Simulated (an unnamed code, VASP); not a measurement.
# Two plane-wave programs on AlAu

The input POSCAR:

```
AlAu
1.0
    3.2239420000      0.0000000000      0.0000000000
    0.0000000000      3.2239420000      0.0000000000
    0.0000000000      0.0000000000      3.2239420000
Al Au
1 1
Direct
    0.0250000000      0.0250000000      0.0250000000
    0.4750000000      0.4750000000      0.4750000000
```

Contents of INCAR.step1:

```
  PREC = Accurate
  ENCUT = 440
  ISMEAR = -1
  SIGMA = 0.05
  LREAL = F
  LASPH = T
  NELM = 120
  NBANDS = 18
  GGA = PE
  ALGO = Normal
  EDIFF = 1E-5
  LWAVE = T
  LCHARG = F
  GGA_COMPAT = F
```

File INCAR.step2:

```
  PREC = Accurate
  ENCUT = 440
  EDIFF = 1E-8
  ISMEAR = -1
  SIGMA = 0.05
  LREAL = F
  LASPH = T
  NELM = 120
  ALGO = Normal
  ISIF = 2
  LWAVE = F
  LCHARG = F
  METAGGA = R2SCAN
  LMIXTAU = T
  LEFG = T
  NBANDS = 18
  ISTART = 1
  GGA_COMPAT = F
```

Contents of KPOINTS:

```
Automatic mesh
0
Gamma
  9 9 9
```

Input for the unnamed code:

```yaml
crystal:
  lattice:
    - [3.223942, 0.0, 0.0]
    - [0.0, 3.223942, 0.0]
    - [0.0, 0.0, 3.223942]
  atoms:
    - { symbol: Al, position: [0.025, 0.025, 0.025] }
    - { symbol: Au, position: [0.475, 0.475, 0.475] }
kpoints:
  mp_grid: { grid: [9, 9, 9] }
scf:
  occupations: { method: fermi_dirac, width: 0.05 }
hamiltonian:
  xc: r2scan
  pseudopotentials: { kind: paw }
output:
  forces: true
  stress: true
  eigenvalues: true
  efg: { contact_densities: true }
  populations: true
```

Change from the starting cell: shortest bond scaled by 1.1, PAW files.

Alike in both runs: task electric field gradients; functional r2SCAN; k mesh 9 × 9 × 9; occupations fermi-dirac, width 0.05 eV; no spin polarisation.

|  | VASP | unnamed code |
| --- | --- | --- |
| version | VASP 6.6.1 | unnamed code |
| potentials or method | VASP PAW PBE potentials, release 64 (Al, Au_sv_GW) | PAW with the unnamed code's default frozen-core files, scalar-relativistic |
| plane-wave cutoff (eV) | 440 | 500 |
| valence electrons in the cell | 22 | 22 |

```tsv
	VASP	unnamed code	unnamed code less VASP
rms of the force components (eV/Å)	0.358	0.370	+0.0118
size of Vzz on the site where it differs most (V/Å²)	12.6	13.6	+0.97
```

VASP's potentials were made for PBE, not for r2SCAN. Atom by atom the forces differ by 0.012 eV/Å (rms over components). With one functional, cell and mesh, what is left measures potentials, basis and numerics.

Spin-orbit coupling is off throughout.

Run times:

- unnamed code: 9.9 s of wall time on 1 thread of an Arm Neoverse V2, started by `dft run input.yaml --threads 1 --pin off --max-ram 2048MiB --backend cpu --events-out ev --progress --plain --runs-dir out`.

Each time is that of a single run on a host shared with other jobs, which can slow it. A time includes anything else that the run computed. The unnamed code was a development build.
